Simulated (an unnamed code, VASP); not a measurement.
## Two plane-wave programs on LuB2Os2

```xyz
5
Lattice="0.0000 3.7584 0.0000 3.7584 0.0000 0.0000 1.8792 1.8792 -4.5990" Properties=species:S:1:pos:R:3 pbc="T T T"
Os    1.8792    3.7584   -2.2995
Os    3.7584    1.8792   -2.2995
Lu    0.0000    0.0000    0.0000
B     1.8792    1.8792   -1.0790
B     3.7584    3.7584   -3.5200
```

Alike in both runs: functional r2SCAN; k mesh 5 × 5 × 5; non-collinear spin, spin-orbit coupling.

The unnamed code relaxed the structure, and its values are those at the end. VASP's run is a single point on that final structure, the one shown.

|  | VASP | unnamed code |
| --- | --- | --- |
| version | VASP 6.6.1 | unnamed code |
| potentials or method | VASP PAW PBE potentials, release 64 (Os, Lu, B) | PAW plane waves |
| plane-wave cutoff (eV) | 520 | 500 |
| occupations | fermi-dirac, width 0.1 eV | fermi-dirac |
| valence electrons in the cell | 47 | 63 |

```csv
,VASP,unnamed code,unnamed code less VASP
pressure (GPa),1.4,0.0,-1.42
rms of the force components (eV/Å),0.023,0.000,-0.0228
```

VASP's potentials were made for PBE, not for r2SCAN. VASP's potentials hold 47 valence electrons a cell and the unnamed code's 63, so a difference there can come from the potentials and not from the codes.

The k mesh is coarse, so the values compare programs but aren't converged.

Cost of the runs:

- unnamed code: 6.5 min of wall time on 1 thread of an Arm Neoverse V1, started by `dft run input.yaml --threads 1 --pin off --max-ram 2560MiB --backend cpu --events-out ev --progress --plain --runs-dir out`.

Each time is that of a single run on a shared host, so it is rough. The unnamed code's time covers its whole relaxation, of 8 steps. The unnamed code was a development build.
